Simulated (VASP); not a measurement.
Input of a VASP 6.6.1 run:

File INCAR:

```
SYSTEM = InOs
ALGO = Fast
EDIFF = 1E-7
ENCUT = 520
GGA = PE
ISIF = 2
ISMEAR = 0
LASPH = .True.
LCHARG = .False.
LREAL = .False.
LWAVE = .False.
NBANDS = 29
NELM = 80
PREC = Accurate
SIGMA = 0.1
```

Contents of KPOINTS:

```
k-points
0
Gamma
  6 6 4
  0 0 0
```

The input POSCAR:

```
InOs
1.0
    4.6074409858     -1.4903895822      0.0000000000
    4.6074409858      1.4903895822      0.0000000000
   -1.3607527700      0.0000000000      5.2479638037
In Os
2 2
Direct
    0.5000000000      0.5000000000      0.0000000000
    0.0000000000      0.0000000000      0.5000000000
    0.7449885979      0.7449885979      0.7889864591
    0.2550114021      0.2550114021      0.2110135409
```

Potentials or basis: VASP PAW PBE potentials, release 64 (In_d, Os).

The run is started by

```console
$ cat potpaw_PBE.64/In_d/POTCAR potpaw_PBE.64/Os/POTCAR > POTCAR
$ mpirun -np 1 vasp_std > vasp.out
```

Question: Estimate the pressure.

Answer: 0.1 GPa.

Question: Predict the largest force.

Answer: 0.073 eV/Å.

Stress tensor (GPa, compression positive):
```
 0.56  0.00  0.58
 0.00  0.39  0.00
 0.58  0.00 -0.65
```

Caveat: the k points lie up to 0.37 Å⁻¹ apart, too coarse for converged energies and pressures of a metal.

Time and hardware: the PBE single point behind this (4 atoms in its input) needed 69 s of wall time on one MPI rank of Intel Xeon 6975P-C (Granite Rapids). The host was shared, so the time is rough.
